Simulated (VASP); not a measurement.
# Si (P6_3/mmc) in VASP: vibrations by perturbation theory with PBEsol

Aim: the vibrations by perturbation theory of Si with PBEsol.

All numbers are computed with VASP 6.6.1; they aren't measurements. Logs are shortened: lines on timing, memory, paths and dates and some standing lists are left out, and cuts for length are marked.

## Step 1: The cell of the first run

It takes space group P6_3/mmc (No. 194, hexagonal). Conventional cell: a = 3.833 Å, b = 3.833 Å, c = 12.592 Å, α = 90.00°, β = 90.00°, γ = 120.00°. Within 3.1 Å of Si (site symmetry 3m) lie 4 Si at 2.35 Å. Si (site symmetry 3m) has 4 Si at 2.35 to 2.37 Å within 3.1 Å.

This isn't the form of Si at room conditions, which is diamond.

## Step 2: Vibrations by perturbation theory, PBEsol

INCAR reads:

```
PREC     = Accurate       # precision mode
ENCUT    = 520            # plane-wave cutoff, eV
EDIFF    = 1E-8           # SCF threshold, eV
ISMEAR   = 0              # smearing method
SIGMA    = 0.01           # smearing width, eV
LREAL    = F              # projectors in reciprocal space
LASPH    = T              # aspherical terms in the spheres
NELM     = 100            # most SCF steps
ALGO     = Normal         # electronic algorithm
ISIF     = 2              # what is computed and relaxed
LWAVE    = F              # write WAVECAR
LCHARG   = T              # write CHGCAR
GGA      = PS             # functional
IBRION   = 8              # ionic algorithm
NSW      = 1              # ionic steps
LEPSILON = T              # dielectric tensor by DFPT
```

KPOINTS reads:

```
Automatic mesh
0
Gamma
  6 6 2
```

POSCAR reads:

```
Si
1.0
    3.8326989892      0.0000000000      0.0000000000
   -1.9163494946      3.3192146897      0.0000000000
    0.0000000000      0.0000000000     12.5923238053
Si
8
Direct
    0.0000000000      0.0000000000      0.0005139793
    0.3333333333      0.6666666667      0.2496639503
    0.0000000000      0.0000000000      0.5005139793
    0.6666666667      0.3333333333      0.7496639503
    0.0000000000      0.0000000000      0.1869860207
    0.3333333333      0.6666666667      0.4378360497
    0.0000000000      0.0000000000      0.6869860207
    0.6666666667      0.3333333333      0.9378360497
```

Potentials or basis: VASP PAW PBE potentials, release 64 (Si).

Command:

```
> cat potpaw_PBE.64/Si/POTCAR > POTCAR
> mpirun -np 1 vasp_std > vasp.out
```

OUTCAR:

```text
PREC = Accurate
   ENCUT = 520
   EDIFF = 1E-8
   ISMEAR = 0
   LREAL = F
   LASPH = T
   NELM = 100
   ISIF = 2
   GGA = PS
   IBRION = 8
   NSW = 1
   LEPSILON = T

 ion  position               nearest neighbor table
   1  0.000  0.000  0.001-   5 2.35   8 2.35   8 2.35   8 2.35
   2  0.333  0.667  0.250-   5 2.35   5 2.35   5 2.35   6 2.37
   3  0.000  0.000  0.501-   7 2.35   6 2.35   6 2.35   6 2.35
   4  0.667  0.333  0.750-   7 2.35   7 2.35   7 2.35   8 2.37
   5  0.000  0.000  0.187-   1 2.35   2 2.35   2 2.35   2 2.35
   6  0.333  0.667  0.438-   3 2.35   3 2.35   3 2.35   2 2.37
   7  0.000  0.000  0.687-   3 2.35   4 2.35   4 2.35   4 2.35
   8  0.667  0.333  0.938-   1 2.35   1 2.35   1 2.35   4 2.37

  LATTYP: Found a hexagonal cell.
 ALAT       =     3.8326989892
 C/A-ratio  =     3.2854977239

  Lattice vectors:

 A1 = (   3.8326989892,   0.0000000000,   0.0000000000)
 A2 = (  -1.9163494946,   3.3192146897,   0.0000000000)
 A3 = (   0.0000000000,   0.0000000000,  12.5923238053)

Analysis of symmetry for initial positions (statically):
=====================================================================
 Subroutine PRICEL returns:
 Original cell was already a primitive cell.
[... 695 lines left out ...]
  5Y     0.000000    0.756359    0.000000   -0.000000   12.423428    0.000000    0.000000   -0.069364    0.000000    0.000000    0.222047    0.000000   -0.000000  -13.088470    0.000000    0.000000   -0.120983    0.000000    0.000000   -0.039418    0.000000    0.000000   -0.083599    0.000000
  5Z     0.000000    0.000000    7.452337    0.000000    0.000000    5.808134    0.000000   -0.000000    0.301927    0.000000    0.000000   -0.056257    0.000000    0.000000  -14.835476    0.000000    0.000000    0.684975    0.000000    0.000000    0.059066    0.000000    0.000000    0.585294
  6X     0.229250    0.000000    0.000000    0.711271   -0.000000    0.000000   12.427751    0.000000    0.000000   -0.040419    0.000000    0.000000   -0.120623    0.000000    0.000000  -13.047095    0.000000    0.000000   -0.082979   -0.000000    0.000000   -0.077156    0.000000   -0.000000
  6Y     0.000000    0.229250    0.000000    0.000000    0.711271    0.000000    0.000000   12.427751   -0.000000    0.000000   -0.040419    0.000000    0.000000   -0.120623    0.000000    0.000000  -13.047095   -0.000000    0.000000   -0.082979    0.000000    0.000000   -0.077156    0.000000
  6Z     0.000000    0.000000   -0.059647    0.000000    0.000000    6.966610    0.000000    0.000000    5.809885    0.000000    0.000000    0.181258    0.000000    0.000000    0.681072    0.000000   -0.000000  -14.237479    0.000000   -0.000000    0.588481    0.000000    0.000000    0.069820
  7X    -0.069364    0.000000    0.000000    0.222047    0.000000    0.000000    0.756359    0.000000    0.000000   12.423428   -0.000000    0.000000   -0.039418    0.000000    0.000000   -0.083599    0.000000    0.000000  -13.088470    0.000000    0.000000   -0.120983    0.000000    0.000000
  7Y     0.000000   -0.069364    0.000000    0.000000    0.222047    0.000000    0.000000    0.756359   -0.000000    0.000000   12.423428    0.000000    0.000000   -0.039418    0.000000    0.000000   -0.083599   -0.000000    0.000000  -13.088470    0.000000    0.000000   -0.120983    0.000000
  7Z    -0.000000    0.000000    0.301927   -0.000000    0.000000   -0.056257   -0.000000    0.000000    7.452337   -0.000000   -0.000000    5.808134    0.000000   -0.000000    0.059066    0.000000    0.000000    0.585294   -0.000000   -0.000000  -14.835476   -0.000000    0.000000    0.684975
  8X    12.427751    0.000000    0.000000   -0.040419   -0.000000    0.000000    0.229250    0.000000    0.000000    0.711271    0.000000    0.000000   -0.082979    0.000000    0.000000   -0.077156    0.000000   -0.000000   -0.120623    0.000000   -0.000000  -13.047095    0.000000    0.000000
  8Y     0.000000   12.427751   -0.000000    0.000000   -0.040419    0.000000   -0.000000    0.229250    0.000000    0.000000    0.711271    0.000000    0.000000   -0.082979    0.000000    0.000000   -0.077156    0.000000    0.000000   -0.120623   -0.000000    0.000000  -13.047095    0.000000
  8Z     0.000000   -0.000000    5.809885    0.000000    0.000000    0.181258    0.000000   -0.000000   -0.059647   -0.000000   -0.000000    6.966610    0.000000    0.000000    0.588481    0.000000   -0.000000    0.069820    0.000000   -0.000000    0.681072    0.000000   -0.000000  -14.237479

 Eigenvectors and eigenvalues of the dynamical matrix
 ----------------------------------------------------

   1 f  =   15.231625 THz    95.703125 2PiTHz  508.072333 cm-1    62.992913 meV
             X         Y         Z           dx          dy          dz
      0.000000  0.000000  0.006472     0.353689   -0.000009   -0.000000
     -0.000000  2.212810  3.143849     0.353417   -0.000009   -0.000000
      0.000000  0.000000  6.302634     0.353689   -0.000009   -0.000000
      1.916349  1.106405  9.440011     0.353417   -0.000009   -0.000000
      0.000000  0.000000  2.354589    -0.353689    0.000009    0.000000
     -0.000000  2.212810  5.513373    -0.353417    0.000009    0.000000
      0.000000  0.000000  8.650750    -0.353689    0.000009    0.000000
      1.916349  1.106405 11.809535    -0.353417    0.000009    0.000000
[... 243 lines left out ...]
  24 f/i=    0.003697 THz     0.023228 2PiTHz    0.123313 cm-1     0.015289 meV
             X         Y         Z           dx          dy          dz
      0.000000  0.000000  0.006472     0.061861    0.348190   -0.000000
     -0.000000  2.212810  3.143849     0.061830    0.348015   -0.000000
      0.000000  0.000000  6.302634     0.061861    0.348190   -0.000000
      1.916349  1.106405  9.440011     0.061830    0.348015   -0.000000
      0.000000  0.000000  2.354589     0.061861    0.348190   -0.000000
     -0.000000  2.212810  5.513373     0.061830    0.348015   -0.000000
      0.000000  0.000000  8.650750     0.061861    0.348190   -0.000000
      1.916349  1.106405 11.809535     0.061830    0.348015   -0.000000

--------------------------------------------------------------------------------------------------------

 MACROSCOPIC STATIC DIELECTRIC TENSOR IONIC CONTRIBUTION
 ------------------------------------------------------
           0.000349    -0.000000    -0.000000
          -0.000000     0.000349    -0.000000
          -0.000000    -0.000000     0.000010
 ------------------------------------------------------

 ELASTIC MODULI CONTR FROM IONIC RELAXATION (kBar)
 Direction    XX          YY          ZZ          XY          YZ          ZX
 --------------------------------------------------------------------------------
 XX        -310.0212    106.2158    194.6964     -0.0000     -0.0000     -0.0000
 YY         106.2158   -310.0212    194.6964      0.0000      0.0000      0.0000
 ZZ         194.6964    194.6964   -372.3652     -0.0000      0.0000     -0.0000
 XY          -0.0000      0.0000     -0.0000   -208.1185     -0.0000      0.0000
 YZ          -0.0000      0.0000      0.0000     -0.0000   -111.3639      0.0000
 ZX          -0.0000      0.0000     -0.0000      0.0000      0.0000   -124.9514
 --------------------------------------------------------------------------------

 PIEZOELECTRIC TENSOR IONIC CONTR  for field in x, y, z        (C/m^2)
          XX          YY          ZZ          XY          YZ          ZX
  --------------------------------------------------------------------------------
  x     0.00000    -0.00000    -0.00000     0.00000     0.00000     0.00000
  y    -0.00000     0.00000     0.00000     0.00000    -0.00000    -0.00000
  z     0.00000     0.00000    -0.00000    -0.00000     0.00000     0.00000
```

stdout:

```text
POSCAR found type information on POSCAR Si
 POSCAR found :  1 types and       8 ions
 scaLAPACK will be used
 -----------------------------------------------------------------------------
|                                                                             |
|                                                                             |
[... 47 lines left out ...]
 first order change of Fermi-energy  -0.58871E-01
 force on displaced ion       2 direction 1 : -13.047  -0.001   0.000
 Born effective charge ion    2 direction 1 :  -0.320   0.000   0.000
 Linear response progress:
 first order change of Fermi-energy  -0.23201E+00
 force on displaced ion       2 direction 3 :  -0.000   0.000 -14.237
 Born effective charge ion    2 direction 3 :   0.000   0.000   0.006
 Born effective charges drift removed
 Linear response finished
```

It took 23 min on 1 thread of Intel Xeon Platinum 8488C (Sapphire Rapids), shared host; peak memory 0.57 GiB.

Results:

| Item | Value |
| --- | --- |
| Electronic dielectric tensor (diagonal) | 16.25, 16.25, 14.00 |
| Born charges (mean of the diagonal) | Si +0.02, -0.02 (each value once) e |
| Highest phonon frequency at Γ | 508 cm⁻¹ |

Phonon frequencies in cm⁻¹ (negative: imaginary):
```tsv
q point	frequencies
(0.000, 0.000, 0.000)	0 0 0 83 83 91 91 96 96 228 233 369 410 474 484 491 491 494 494 494 494 506 508 508
```

Electronic dielectric tensor:
```
16.25  0.00  0.00
 0.00 16.25  0.00
 0.00  0.00 14.00
```

Born effective charge tensors (e):
atom 1, Si
```
0.03 0.00 0.00
0.00 0.03 0.00
0.00 0.00 0.00
```
atom 2, Si
```
-0.03  0.00  0.00
 0.00 -0.03  0.00
 0.00  0.00  0.00
```
atom 3, Si
```
0.03 0.00 0.00
0.00 0.03 0.00
0.00 0.00 0.00
```
atom 4, Si
```
-0.03  0.00  0.00
 0.00 -0.03  0.00
 0.00  0.00  0.00
```
atom 5, Si
```
0.03 0.00 0.00
0.00 0.03 0.00
0.00 0.00 0.00
```
atom 6, Si
```
-0.03  0.00  0.00
 0.00 -0.03  0.00
 0.00  0.00  0.00
```
atom 7, Si
```
0.03 0.00 0.00
0.00 0.03 0.00
0.00 0.00 0.00
```
atom 8, Si
```
-0.03  0.00  0.00
 0.00 -0.03  0.00
 0.00  0.00  0.00
```
